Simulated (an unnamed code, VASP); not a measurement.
## Two plane-wave programs on SiC

```
Si C
1.0
     0.00000    2.17900    2.24437
     2.17900    0.00000    2.24437
     2.17900    2.17900    0.00000
Si C
1 1
Direct
  0.00000 0.00000 0.00000
  0.25000 0.25000 0.25000
```

Change from the starting cell: z stretched by +3 %, ions relaxed.

Alike in both runs: task relaxation of the atoms; functional PBE; k mesh 17 × 17 × 17; occupations fermi-dirac, width 0.02 eV; no spin polarisation.

|  | VASP | unnamed code |
| --- | --- | --- |
| version | VASP 6.6.1 | unnamed code |
| potentials or method | VASP PAW PBE potentials, release 64 (Si, C) | plane-wave PAW, scalar-relativistic |
| plane-wave cutoff (eV) | 520 | 420 |
| valence electrons in the cell | 8 | 8 |

|  | VASP | unnamed code | unnamed code less VASP |
| --- | --- | --- | --- |
| gap on the k mesh at the Fermi level, each at its own relaxed structure (eV) | 1.27 | 1.27 | +0.002 |

The unnamed code's warnings: stress scf threshold loose.

Noted on VASP's run: the relaxation stopped at its first step, so nothing moved.

Time and hardware:

- unnamed code: 7.8 s of wall time on 1 thread of an Intel Xeon Platinum 8488C (Sapphire Rapids), started by `dft run input.yaml --threads 1 --pin off --max-ram 3072MiB --backend cpu --events-out ev --progress --plain --runs-dir out`.

Each time is that of a single run on a shared host, so it is rough. The unnamed code's time covers its whole relaxation. The unnamed code was a development build.
